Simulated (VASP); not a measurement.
Write the native input for VASP 6.6.1 that does the following.

```yaml
Task: single point
Functional: PBE
Potentials_or_basis: VASP PAW PBE potentials, release 64 (Ru_pv)
Cutoff: 500 eV
k_mesh: 9 × 9 × 4
Occupations: gaussian, width 0.1 eV
Spin: no spin polarisation
Dipole_correction: no
Further_INCAR_settings: ALGO = Normal; EDIFF = 1e-06; NBANDS = 21
```

The structure of Ru lies in POSCAR:

```
Ru
1.0
    2.6900000000      0.0000000000      0.0000000000
   -1.3450000000      2.3296083000      0.0000000000
    0.0000000000      0.0000000000      4.2500000000
Ru
2
Direct
    0.3333333000      0.6666667000      0.2500000000
    0.6666667000      0.3333333000      0.7500000000
```

One way to write it, as run:

INCAR

```
PREC     = Accurate       # precision mode
ENCUT    = 500            # plane-wave cutoff, eV
EDIFF    = 1E-6           # SCF threshold, eV
ISMEAR   = 0              # smearing method
SIGMA    = 0.1            # smearing width, eV
LREAL    = F              # projectors in reciprocal space
LASPH    = T              # aspherical terms in the spheres
NELM     = 120            # most SCF steps
ALGO     = Normal         # electronic algorithm
ISIF     = 2              # what is computed and relaxed
LWAVE    = F              # write WAVECAR
LCHARG   = F              # write CHGCAR
GGA      = PE             # functional
NBANDS   = 21             # bands
GGA_COMPAT= F
```

KPOINTS

```
Automatic mesh
0
Gamma
  9 9 4
```

Potentials or basis: VASP PAW PBE potentials, release 64 (Ru_pv).

Command:

```bash
$ cat potpaw_PBE.64/Ru_pv/POTCAR > POTCAR
$ mpirun -np 1 vasp_std > vasp.out
```

It gave:

```yaml
Pressure: 11.4 GPa
Band_gap_on_the_k_mesh: zero (bands 14 and 15 overlap by 3.13 eV)
```

Caveat: the k points lie up to 0.37 Å⁻¹ apart, too coarse for converged energies and pressures of a metal.

It took 23 s on 1 thread of Intel(R) Xeon(R) Processor (Emerald Rapids), with other jobs on the host, peak memory 0.14 GiB.
